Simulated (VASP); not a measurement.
# Ti in VASP: single point with PBE+D3(BJ)

Aim: the single point of Ti with PBE+D3(BJ).

All numbers are computed with VASP 6.6.1; they aren't measurements. Logs are shortened: lines on timing, memory, paths and dates and some standing lists are left out, and cuts for length are marked.

### 1 The cell of the first run

The cell holds a slab with vacuum, 3 atoms: a = 2.885 Å, b = 2.885 Å, c = 28.477 Å, α = 90.00°, β = 90.00°, γ = 120.00°.

### 2 Single point, PBE+D3(BJ)

INCAR reads:

```
SYSTEM = Ti
  ALGO = Normal
  DIPOL = 0.5 0.5 0.325
  EDIFF = 1E-6
  ENCUT = 400
  GGA = PE
  GGA_COMPAT = .FALSE.
  IDIPOL = 3
  ISIF = 2
  ISMEAR = 1
  IVDW = 12
  LASPH = .TRUE.
  LCHARG = .FALSE.
  LDIPOL = .TRUE.
  LREAL = .FALSE.
  LWAVE = .FALSE.
  NBANDS = 25
  NELM = 120
  NELMDL = -8
  PREC = Accurate
  SIGMA = 0.1
```

KPOINTS reads:

```
k-points
0
G
  15 15 1
  0 0 0
```

POSCAR reads:

```
Ti
1.0
    2.8854506329      0.0000000000      0.0000000000
   -1.4427253164      2.4988735494      0.0000000000
    0.0000000000      0.0000000000     28.4769216671
Ti
3
Direct
    0.6666666667      0.3333333333      0.2458130862
    0.3333333333      0.6666666667      0.3223628795
    0.6666666667      0.3333333333      0.4065817248
```

Potentials or basis: VASP PAW PBE potentials, release 64 (Ti_sv).

Started as:

```sh
$ cat potpaw_PBE.64/Ti_sv/POTCAR > POTCAR
$ mpirun -np 1 vasp_std > vasp.out
```

OUTCAR:

```text
SYSTEM = Ti
   EDIFF = 1E-6
   ENCUT = 400
   GGA = PE
   ISIF = 2
   ISMEAR = 1
   IVDW = 12
   LASPH = .TRUE.
   LREAL = .FALSE.
   NELM = 120
   NELMDL = -8
   PREC = Accurate
 IVDW          = 12

 ion  position               nearest neighbor table
   1  0.667  0.333  0.246-   2 2.74   2 2.74   2 2.74
   2  0.333  0.667  0.322-   1 2.74   1 2.74   1 2.74   3 2.92   3 2.92   3 2.92
   3  0.667  0.333  0.407-   2 2.92   2 2.92   2 2.92

  LATTYP: Found a hexagonal cell.
 ALAT       =     2.8854506329
 C/A-ratio  =     9.8691418742

  Lattice vectors:

 A1 = (   2.8854506329,   0.0000000000,   0.0000000000)
 A2 = (  -1.4427253164,   2.4988735494,   0.0000000000)
 A3 = (   0.0000000000,   0.0000000000,  28.4769216671)

Analysis of symmetry for initial positions (statically):
=====================================================================
 Subroutine PRICEL returns:
 Original cell was already a primitive cell.

 Routine SETGRP: Setting up the symmetry group for a
 hexagonal supercell.

 Subroutine GETGRP returns: Found  6 space group operations
 (whereof  6 operations were pure point group operations)
 out of a pool of 24 trial point group operations.

The static configuration has the point symmetry C_3v.

Analysis of symmetry for dynamics (positions and initial velocities):
=====================================================================
 Subroutine PRICEL returns:
 Original cell was already a primitive cell.

 Routine SETGRP: Setting up the symmetry group for a
 hexagonal supercell.

 Subroutine GETGRP returns: Found  6 space group operations
 (whereof  6 operations were pure point group operations)
 out of a pool of 24 trial point group operations.

The dynamic configuration has the point symmetry C_3v.

 Subroutine INISYM returns: Found  6 space group operations
 (whereof  6 operations are pure point group operations),
 and found     1 'primitive' translations

----------------------------------------------------------------------------------------

                                     Primitive cell

  volume of cell :     205.3293

  direct lattice vectors                    reciprocal lattice vectors
     2.885450633  0.000000000  0.000000000     0.346566317  0.200090157  0.000000000
    -1.442725316  2.498873549  0.000000000     0.000000000  0.400180313  0.000000000
     0.000000000  0.000000000 28.476921667     0.000000000  0.000000000  0.035116155

[... 90 lines left out ...]
   NFREE  =      0    steps in history (QN), initial steepest desc. (CG)
   ISIF   =      2    stress and relaxation
   ISYM   =      2    0-nonsym 1-usesym 2-fastsym
   POTIM  = 0.5000    time-step for ionic-motion
   TEBEG  =    0.0;   TEEND  =   0.0 temperature during run
   PSTRESS=    0.0 pullay stress
   NELECT =      36.0000    total number of electrons
   NUPDOWN=      -1.0000    fix difference up-down
   EMIN   =  10.00;   EMAX   =-10.00  energy-range for DOS
   EFERMI =   0.00;   METHOD = LEGACY
   ISMEAR =     1;   SIGMA  =   0.10  broadening in eV -4-tet -1-fermi 0-gaus
   EFERMI_NEDOS =   21; number of points for ismear=-14 and -15
   IALGO  =     38    algorithm
   IMIX   =      4    mixing-type and parameters
     AMIX     =   0.40;   BMIX     =  1.00
     AMIX_MAG =   1.60;   BMIX_MAG =  1.00
  volume/ion in A,a.u.               =      68.44       461.88
  Fermi-wavevector in a.u.,A,eV,Ry     =   0.916274  1.731507 11.422880  0.839558
  Thomas-Fermi vector in A             =   2.041111
   LORBIT       =      0    0 simple, 1 ext, 2 COOP (PROOUT), +10 PAW based schemes
   GGA     = PE    functional components
   LHFCALC =     F    Hartree Fock is set to
   AEXX    =    0.0000 exact exchange contribution
   IVDW    =    12    specifies the selected vdW correction
   LEPSILON=     F    determine dielectric tensor
   LRPA    =     F    only Hartree local field effects (RPA)
 non-spin polarized calculation
 Methfessel and Paxton  Order N= 1 SIGMA  =   0.10
  energy-cutoff  :      400.00
  volume of cell :      205.33
 maximum number of plane-waves:      3777
 NGX is ok and might be reduce to    20

 dipolmoment           0.000000      0.000000      0.004587 electrons x Angstroem

 number of electron      36.0000007 magnetization

 dipolmoment           0.000000      0.000000     -0.002754 electrons x Angstroem

 Free energy of the ion-electron system (eV)
  ---------------------------------------------------
  ext. energy  EPLUGINS =         0.00000000
  ---------------------------------------------------
  free energy    TOTEN  =       -21.60215494 eV

  energy without entropy =      -21.59752196  energy(sigma->0) =      -21.60061061

 E-fermi :  -1.0954     XC(G=0):  -3.6042

 val. band max:       -1.1198505660   @ k =   0.0667   0.0000   0.0000
 cond. band min:      -1.0932789969   @ k =   0.4000   0.0667   0.0000
 fundamental gap:      0.0265715691
 Fermi energy:        -1.0953851344

 k-point     1 :       0.0000    0.0000    0.0000
  band No.  band energies     occupation
      1     -57.9068      2.00000
      2     -57.8480      2.00000
      3     -57.5893      2.00000
      4     -34.3770      2.00000
      5     -34.2125      2.00000
      6     -33.8250      2.00000
[... 661 lines left out ...]
     24       1.5795      0.00000
     25       1.8300      0.00000

 [... further k-points ...]

------------------------ aborting loop because EDIFF is reached ----------------------------------------

 vacuum level on the upper side and lower side of the slab       (xc-potential included)        -0.043         0.025

 Edisp (eV)   -1.24785

 E8    (eV) :    -0.6199

  FORCE on cell =-STRESS in cart. coord.  units (eV):
  Direction    XX          YY          ZZ          XY          YZ          ZX
  --------------------------------------------------------------------------------------
  -------------------------------------------------------------------------------------
  Total      -1.72678    -1.72678    -1.26534    -0.00000     0.00000     0.00000
  in kB     -13.47401   -13.47401    -9.87338    -0.00000     0.00000     0.00000
  external pressure =      -12.27 kB  Pullay stress =        0.00 kB

 VOLUME and BASIS-vectors are now :
 -----------------------------------------------------------------------------
  energy-cutoff  :      400.00
  volume of cell :      205.33
      direct lattice vectors                 reciprocal lattice vectors
     2.885450633  0.000000000  0.000000000     0.346566317  0.200090157  0.000000000
    -1.442725316  2.498873549  0.000000000     0.000000000  0.400180313  0.000000000
     0.000000000  0.000000000 28.476921667     0.000000000  0.000000000  0.035116155

 POSITION                                       TOTAL-FORCE (eV/Angst)
 -----------------------------------------------------------------------------------
      1.44273      0.83296      7.00000         0.000000      0.000000     -0.068060
     -0.00000      1.66592      9.17990        -0.000000      0.000000      0.527639
      1.44273      0.83296     11.57820        -0.000000      0.000000     -0.459579
 -----------------------------------------------------------------------------------
    total drift:                                0.000000     -0.000000      0.000098

  FREE ENERGIE OF THE ION-ELECTRON SYSTEM (eV)
  ---------------------------------------------------
  free  energy   TOTEN  =       -22.8500096794 eV

  energy  without entropy=      -22.8453766958  energy(sigma->0) =      -22.84846535

 vacuum level on the upper side and lower side of the slab         3.273         3.342
```

stdout:

```text
POSCAR found type information on POSCAR Ti
 POSCAR found :  1 types and       3 ions
 scaLAPACK will be used
 LDA part: xc-table for (Slater+PW92), standard interpolation
 POSCAR, INCAR and KPOINTS ok, starting setup
 FFT: planning ... GRIDC
 FFT: planning ... GRID_SOFT
 FFT: planning ... GRID
 WAVECAR not read
 entering main loop
```

Run time: 4.1 min. Hardware: 1 thread of Intel Xeon (Emerald Rapids), shared host; peak memory 0.29 GiB.

What came out:

```yaml
Free_energy: -22.8500 eV
Largest_force: 0.528 eV/Å
Band_gap_on_the_k_mesh: zero (bands 18 and 19 overlap by 0.77 eV)
Dispersion_energy_per_atom: -0.416 eV
```

Forces in eV/Å, atoms in the order of the input:
```
Ti   0.000  0.000 -0.068
Ti   0.000  0.000  0.528
Ti   0.000  0.000 -0.460
```

Levels at points of the mesh, in eV from the Fermi level:
```csv
k point,band 14,band 15,band 16,band 17,band 18,band 19,band 20,band 21,band 22,band 23
"(0.00, 0.00, 0.00)",-4.20,-2.96,-0.16,-0.05,0.47,0.80,0.80,0.88,0.88,1.06
```

The gap in the log of VASP goes by the Fermi energy; the results here count the filled bands.